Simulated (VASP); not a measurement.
TiB2, 3 atoms in the cell. The structure is hexagonal, space group P6/mmm (No. 191). Conventional cell: a = 2.994 Å, b = 2.994 Å, c = 3.160 Å, α = 90.00°, β = 90.00°, γ = 120.00°. Ti (site symmetry 6/mmm) has 12 B at 2.34 Å and 8 Ti at 2.99 to 3.16 Å within 3.2 Å. B (site symmetry -6m2) has 3 B at 1.73 Å and 6 Ti at 2.34 Å within 2.4 Å. 

- Program: VASP 6.6.1
- Task: single point
- Functional: LDA
- Potentials or basis: VASP PAW LDA potentials, release 64 (Ti_sv, B)
- Cutoff: 500 eV
- k mesh: 18 × 18 × 14
- Occupations: gaussian, width 0.1 eV
- Spin: no spin polarisation
- Dipole correction: no
- Further INCAR settings: ALGO = Normal; EDIFF = 1e-06; NBANDS = 16

Potentials or basis: VASP PAW LDA potentials, release 64 (Ti_sv, B).

The run is started by

```sh
$ cat potpaw_LDA.64/Ti_sv/POTCAR potpaw_LDA.64/B/POTCAR > POTCAR
$ mpirun -np 1 vasp_std > vasp.out
```

Hardware: 1 thread of Intel Xeon 8481C, on a shared host.

Task: Estimate the wall time of this run.

Result: Wall time 110 s on 1 thread of Intel Xeon 8481C, with other jobs on the host, peak memory 0.22 GiB. Counts: scf iterations 13, k points 296.
